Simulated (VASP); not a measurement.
# Cs3TeP3 (P-3m1) in VASP: single point with PBE

Aim: the single point of Cs3TeP3 with PBE.

All numbers are computed with VASP 6.6.1; they aren't measurements. Logs are shortened: lines on timing, memory, paths and dates and some standing lists are left out, and cuts for length are marked.

## 1. The cell of the first run

Symmetry: P-3m1, No. 164, trigonal system. Conventional cell: a = 6.298 Å, b = 6.298 Å, c = 6.906 Å, α = 90.00°, β = 90.00°, γ = 120.00°. Cs (site symmetry 3m) has 6 P at 3.31 to 4.52 Å and 6 Cs at 3.70 to 3.89 Å and 3 Te at 4.57 Å within 4.6 Å. Within 4.7 Å of Cs (site symmetry -3m) lie 2 Te at 3.45 Å and 6 Cs at 3.70 Å and 12 P at 4.67 Å. Within 4.1 Å of Te (site symmetry -3m) lie 6 P at 3.15 Å and 2 Cs at 3.45 Å. Within 4.1 Å of P (site symmetry 2/m) lie 2 Te at 3.15 Å and 4 P at 3.15 Å and 2 Cs at 3.31 Å.

The cell was generated, and may not be a known phase.

## 2. Single point, PBE

INCAR reads:

```
SYSTEM = Cs3TeP3
PREC = Accurate ; ENCUT = 500
EDIFF = 1E-6 ; ISMEAR = 0
SIGMA = 0.2 ; LREAL = .False.
LASPH = .True. ; NELM = 120
ALGO = Normal ; ISIF = 2
LWAVE = .False. ; LCHARG = .True.
GGA = PE ; LELF = .True.
LVHAR = .True. ; NBANDS = 33
GGA_COMPAT = .False.
```

KPOINTS reads:

```
Automatic mesh
0
Gamma
  3 3 2
  0 0 0
```

POSCAR reads:

```
Cs3TeP3
1.0
    6.2976886572     -0.0000000030      0.0000000000
   -3.1488443260      5.4539583638      0.0000000000
    0.0000000000      0.0000000000      6.9058337336
Cs Te P
3 1 3
Direct
    0.3333333333      0.6666666667      0.0997169550
    0.6666666667      0.3333333333      0.9002830450
    0.0000000000      0.0000000000      0.0000000000
    0.0000000000      0.0000000000      0.5000000000
    0.5000000000      0.0000000000      0.5000000000
    0.0000000000      0.5000000000      0.5000000000
    0.5000000000      0.5000000000      0.5000000000
```

Potentials or basis: VASP PAW PBE potentials, release 64 (Cs_sv, Te, P).

Launch:

```bash
$ cat potpaw_PBE.64/Cs_sv/POTCAR potpaw_PBE.64/Te/POTCAR potpaw_PBE.64/P/POTCAR > POTCAR
$ mpirun -np 1 vasp_std > vasp.out
```

OUTCAR:

```text
SYSTEM = Cs3TeP3
   PREC = Accurate
   ENCUT = 500
   EDIFF = 1E-6
   ISMEAR = 0
   LREAL = .False.
   LASPH = .True.
   NELM = 120
   ISIF = 2
   GGA = PE

 ion  position               nearest neighbor table
   1  0.333  0.667  0.100-
   2  0.667  0.333  0.900-
   3  0.000  0.000  0.000-
   4  0.000  0.000  0.500-   5 3.15   5 3.15   6 3.15   6 3.15   7 3.15   7 3.15
   5  0.500  0.000  0.500-   4 3.15   4 3.15
   6  0.000  0.500  0.500-   4 3.15   4 3.15
   7  0.500  0.500  0.500-   4 3.15   4 3.15

  LATTYP: Found a hexagonal cell.
 ALAT       =     6.2976886572
 C/A-ratio  =     1.0965663928

  Lattice vectors:

 A1 = (   6.2976886572,  -0.0000000030,   0.0000000000)
 A2 = (  -3.1488443260,   5.4539583638,   0.0000000000)
 A3 = (   0.0000000000,   0.0000000000,   6.9058337336)

Analysis of symmetry for initial positions (statically):
=====================================================================
 Subroutine PRICEL returns:
 Original cell was already a primitive cell.

 Routine SETGRP: Setting up the symmetry group for a
 hexagonal supercell.

 Subroutine GETGRP returns: Found 12 space group operations
 (whereof 12 operations were pure point group operations)
 out of a pool of 24 trial point group operations.

The static configuration has the point symmetry D_3d.

Analysis of symmetry for dynamics (positions and initial velocities):
=====================================================================
 Subroutine PRICEL returns:
 Original cell was already a primitive cell.

 Routine SETGRP: Setting up the symmetry group for a
 hexagonal supercell.

 Subroutine GETGRP returns: Found 12 space group operations
 (whereof 12 operations were pure point group operations)
 out of a pool of 24 trial point group operations.

The dynamic configuration has the point symmetry D_3d.

 Subroutine INISYM returns: Found 12 space group operations
 (whereof 12 operations are pure point group operations),
 and found     1 'primitive' translations

----------------------------------------------------------------------------------------

                                     Primitive cell
[... 80 lines left out ...]
   ENCUT  =  500.0 eV  36.75 Ry    6.06 a.u.  11.48 11.48 12.59*2*pi/ulx,y,z
   NELM   =    120;   NELMIN=  2; NELMDL= -5     # of ELM steps
   EDIFF  = 0.1E-05   stopping-criterion for ELM
   LREAL  =      F    real-space projection
   EDIFFG = 0.1E-04   stopping-criterion for IOM
   NSW    =      0    number of steps for IOM
   IBRION =     -1    ionic relax: 0-MD 1-quasi-New 2-CG
   NFREE  =      0    steps in history (QN), initial steepest desc. (CG)
   ISIF   =      2    stress and relaxation
   ISYM   =      2    0-nonsym 1-usesym 2-fastsym
   POTIM  = 0.5000    time-step for ionic-motion
   TEBEG  =    0.0;   TEEND  =   0.0 temperature during run
   PSTRESS=    0.0 pullay stress
   NELECT =      48.0000    total number of electrons
   NUPDOWN=      -1.0000    fix difference up-down
   EMIN   =  10.00;   EMAX   =-10.00  energy-range for DOS
   EFERMI =   0.00;   METHOD = LEGACY
   ISMEAR =     0;   SIGMA  =   0.20  broadening in eV -4-tet -1-fermi 0-gaus
   EFERMI_NEDOS =   21; number of points for ismear=-14 and -15
   IALGO  =     38    algorithm
   IMIX   =      4    mixing-type and parameters
     AMIX     =   0.40;   BMIX     =  1.00
     AMIX_MAG =   1.60;   BMIX_MAG =  1.00
  volume/ion in A,a.u.               =      33.89       228.67
  Fermi-wavevector in a.u.,A,eV,Ry     =   0.961138  1.816287 12.568863  0.923785
  Thomas-Fermi vector in A             =   2.090483
   LORBIT       =      0    0 simple, 1 ext, 2 COOP (PROOUT), +10 PAW based schemes
   GGA     = PE    functional components
   LHFCALC =     F    Hartree Fock is set to
   AEXX    =    0.0000 exact exchange contribution
   IVDW    =     0    specifies the selected vdW correction
   LEPSILON=     F    determine dielectric tensor
   LRPA    =     F    only Hartree local field effects (RPA)
 non-spin polarized calculation
 Gauss-broadening in eV      SIGMA  =   0.20
  energy-cutoff  :      500.00
  volume of cell :      237.20
 maximum number of plane-waves:      6062
 NGX is ok and might be reduce to    48

 number of electron      48.0000006 magnetization

 Free energy of the ion-electron system (eV)
  ---------------------------------------------------
  ext. energy  EPLUGINS =         0.00000000
  ---------------------------------------------------
  free energy    TOTEN  =       -18.65306420 eV

  energy without entropy =      -18.45201430  energy(sigma->0) =      -18.55253925

 E-fermi :   3.8360     XC(G=0):  -8.7128

 val. band max:        3.8274330546   @ k =   0.3333   0.0000   0.0000
 cond. band min:       3.8436826569   @ k =   0.3333   0.0000   0.0000
 fundamental gap:      0.0162496023
 Fermi energy:         3.8360308542

 k-point     1 :       0.0000    0.0000    0.0000
  band No.  band energies     occupation
      1     -19.9016      2.00000
      2     -19.1770      2.00000
      3     -19.0524      2.00000
      4      -7.8632      2.00000
      5      -7.2961      2.00000
      6      -7.2961      2.00000
[... 205 lines left out ...]
     32       6.3231      0.00000
     33       6.3231      0.00000

------------------------ aborting loop because EDIFF is reached ----------------------------------------

  FORCE on cell =-STRESS in cart. coord.  units (eV):
  Direction    XX          YY          ZZ          XY          YZ          ZX
  --------------------------------------------------------------------------------------
  -------------------------------------------------------------------------------------
  Total        0.2449867      0.2449867     -0.5009276      0.0000000     -0.0000000      0.0000000
  in kB        1.6547939      1.6547939     -3.3835796      0.0000000     -0.0000000      0.0000000
  external PRESSURE =      -0.0246639 kB  Pullay stress =       0.0000000 kB

 VOLUME and BASIS-vectors are now :
 -----------------------------------------------------------------------------
  energy-cutoff  :      500.00
  volume of cell :      237.20
      direct lattice vectors                 reciprocal lattice vectors
     6.297688657 -0.000000003  0.000000000     0.158788415  0.091676534  0.000000000
    -3.148844326  5.453958364  0.000000000     0.000000000  0.183353068  0.000000000
     0.000000000  0.000000000  6.905833734     0.000000000  0.000000000  0.144805108

 POSITION                                       TOTAL-FORCE (eV/Angst)
 -----------------------------------------------------------------------------------
      0.00000      3.63597      0.68863         0.000000     -0.000000      0.038207
      3.14884      1.81799      6.21721        -0.000000      0.000000     -0.038207
      0.00000      0.00000      0.00000        -0.000000     -0.000000      0.000000
      0.00000      0.00000      3.45292        -0.000000     -0.000000      0.000000
      3.14884     -0.00000      3.45292        -0.000000     -0.000000      0.000000
     -1.57442      2.72698      3.45292        -0.000000     -0.000000      0.000000
      1.57442      2.72698      3.45292        -0.000000     -0.000000      0.000000
 -----------------------------------------------------------------------------------
    total drift:                                0.000000      0.000000      0.000000

  FREE ENERGIE OF THE ION-ELECTRON SYSTEM (eV)
  ---------------------------------------------------
  free  energy   TOTEN  =       -18.6530641967 eV

  energy  without entropy=      -18.4520143014  energy(sigma->0) =      -18.55253925
```

OSZICAR:

```text
N       E                     dE             d eps       ncg     rms          rms(c)
DAV:   1     0.267601180671E+03    0.26760E+03   -0.18541E+04   396   0.118E+03
DAV:   2     0.696387809552E+01   -0.26064E+03   -0.24965E+03   532   0.192E+02
DAV:   3    -0.193423906503E+02   -0.26306E+02   -0.25641E+02   496   0.625E+01
DAV:   4    -0.198349174020E+02   -0.49253E+00   -0.49036E+00   496   0.104E+01
DAV:   5    -0.198447864663E+02   -0.98691E-02   -0.98660E-02   558   0.133E+00    0.664E+00
DAV:   6    -0.189230985140E+02    0.92169E+00   -0.18848E+00   476   0.555E+00    0.392E+00
DAV:   7    -0.187014378396E+02    0.22166E+00   -0.71560E-01   501   0.337E+00    0.325E+00
DAV:   8    -0.186545491391E+02    0.46889E-01   -0.24631E-01   502   0.195E+00    0.764E-01
DAV:   9    -0.186533137389E+02    0.12354E-02   -0.40748E-02   487   0.764E-01    0.342E-01
DAV:  10    -0.186527924722E+02    0.52127E-03   -0.67500E-03   479   0.348E-01    0.160E-01
DAV:  11    -0.186529648283E+02   -0.17236E-03   -0.91435E-04   494   0.145E-01    0.104E-01
DAV:  12    -0.186530579405E+02   -0.93112E-04   -0.23345E-04   461   0.685E-02    0.428E-02
DAV:  13    -0.186530633829E+02   -0.54424E-05   -0.41789E-05   536   0.245E-02    0.107E-02
DAV:  14    -0.186530641967E+02   -0.81385E-06   -0.17634E-06   359   0.662E-03
   1 F= -.18653064E+02 E0= -.18552539E+02  d E =-.201050E+00
```

Run time: 62 s. Hardware: 1 thread of Intel Xeon 8481C, shared host; peak memory 0.34 GiB.

Results:

```yaml
Free_energy: -18.6531 eV
Pressure: 0.0 GPa
Largest_force: 0.038 eV/Å
Band_gap_on_the_k_mesh: zero (bands 24 and 25 overlap by 1.58 eV)
```

Forces in eV/Å, atoms in the order of the input:
```
Cs   0.000  0.000  0.038
Cs   0.000  0.000 -0.038
Cs   0.000  0.000  0.000
Te   0.000  0.000  0.000
P    0.000  0.000  0.000
P    0.000  0.000  0.000
P    0.000  0.000  0.000
```

Caveat: the k points lie up to 0.45 Å⁻¹ apart, too coarse for converged energies and pressures of a metal; spin-orbit coupling is left out, which moves the levels of the heavy elements.
